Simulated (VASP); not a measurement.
Write the native input for VASP 6.6.1 that does the following.

```yaml
Task: single point
Functional: PBEsol
Potentials_or_basis: VASP PAW PBE potentials, release 64 (Hf_pv, O)
Cutoff: 520 eV
k_mesh: 12 × 12 × 1
Occupations: gaussian, width 0.02 eV
Spin: no spin polarisation
Dipole_correction: yes
Further_INCAR_settings: ALGO = Normal; EDIFF = 1e-07; NBANDS = 18
```

The structure of HfO2 lies in POSCAR:

```
HfO2
1.0
    3.2187673932      0.0000002940      0.0000000000
   -1.6093839512      2.7875341843      0.0000000000
    0.0000000000      0.0000000000     29.0067671200
Hf O
1 2
Direct
    0.3333333333      0.6666666667      0.3102724258
    0.6666666667      0.3333333333      0.3435463322
    0.0000000000      0.0000000000      0.2769985194
```

One way to write it, as run:

INCAR

```
PREC     = Accurate       # precision mode
ENCUT    = 520            # plane-wave cutoff, eV
EDIFF    = 1E-7           # SCF threshold, eV
ISMEAR   = 0              # smearing method
SIGMA    = 0.02           # smearing width, eV
LREAL    = F              # projectors in reciprocal space
LASPH    = T              # aspherical terms in the spheres
NELM     = 80             # most SCF steps
ALGO     = Normal         # electronic algorithm
ISIF     = 2              # what is computed and relaxed
LWAVE    = F              # write WAVECAR
LCHARG   = T              # write CHGCAR
LDIPOL   = T            
IDIPOL   = 3            
DIPOL    = 0.5 0.5 0.310
GGA      = PS             # functional
LELF     = T              # ELF
LVHAR    = T            
LVACPOTAV= T            
NBANDS   = 18             # bands
```

KPOINTS

```
Automatic mesh
0
Gamma
  12 12 1
```

Potentials or basis: VASP PAW PBE potentials, release 64 (Hf_pv, O).

Launch:

```console
$ cat potpaw_PBE.64/Hf_pv/POTCAR potpaw_PBE.64/O/POTCAR > POTCAR
$ mpirun -np 1 vasp_std > vasp.out
```

Results of the run:

```json
{"Largest force": "0.192 eV/Å", "Band gap on the k mesh": "4.88 eV (least direct gap 5.12 eV)", "Ionisation potential of the upper face": "7.97 eV"}
```

Caveat: the PAW data sets were made with another functional, which shifts forces and pressure a little; spin-orbit coupling is left out, which moves the levels of the heavy elements.

Run time: 93 s on 1 thread of Intel(R) Xeon(R) Platinum 8488C (Sapphire Rapids), on a shared host, peak memory 0.38 GiB.
